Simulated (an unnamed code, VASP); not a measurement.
# Two plane-wave programs on Hf2Si

```
Hf Si
1.0
    -3.09256    3.09256    2.44303
     3.09256   -3.09256    2.44303
     3.09256    3.09256   -2.44303
Hf Si
4 2
Cartesian
  0.9695 2.1231 2.4430
  2.1231 -0.9695 2.4430
  2.1231 0.9695 0.0000
  0.9695 4.0621 0.0000
  0.0000 0.0000 3.6645
  0.0000 0.0000 1.2215
```

Change from the starting cell: strain -0.050 along x and y, -0.050 along z, atoms carried along.

Alike in both runs: task single point; functional PBEsol; k mesh 12 × 12 × 12; occupations gaussian, width 0.15 eV; no spin polarisation.

|  | VASP | unnamed code |
| --- | --- | --- |
| version | VASP 6.6.1 | unnamed code |
| potentials or method | VASP PAW PBE potentials, release 64 (Hf_pv, Si) | scalar-relativistic, plane waves, PAW |
| plane-wave cutoff (eV) | 520 | 420 |
| valence electrons in the cell | 48 | 112 |

The unnamed code gave:

| Property | Result |
| --- | --- |
| gap on the k mesh at the Fermi level (eV) | none |
| pressure (GPa) | 30.6 |
| traceless stress, the component that is largest in VASP (GPa) | 1.13 |
| rms of the force components (eV/Å) | 0.092 |

Which values does VASP return?

gap on the k mesh at the Fermi level (eV): none; pressure (GPa): 30.9; traceless stress, the component that is largest in VASP (GPa): 1.01; rms of the force components (eV/Å): 0.101.

VASP's potentials were made for PBE, not for PBEsol. Atom by atom the forces differ by 0.008 eV/Å (rms over components). A gap of «none» marks a metal or a gap that the smearing closes. Both programs put the cell under a high pressure, so it lies far from rest at this level. VASP's potentials hold 48 valence electrons a cell and the unnamed code's 112, so a difference there can come from the potentials and not from the codes.

Spin-orbit coupling is off throughout.

Run times:

|  | VASP | unnamed code |
| --- | --- | --- |
| wall time | not given | 72 s |
| run on | 1 core | 2 threads |
| processor | Intel Xeon 6975P-C (Granite Rapids) | AMD EPYC (Zen 3) |
| launch command | `mpirun -np 1 vasp_std > vasp.out` | `dft run input.yaml --threads 2 --pin off --max-ram 5120MiB --backend cpu --events-out ev --progress --plain --runs-dir out` |

Each run was timed once on a host shared with other jobs, which can slow it. A run may also have computed things that aren't shown. The unnamed code was a development build.
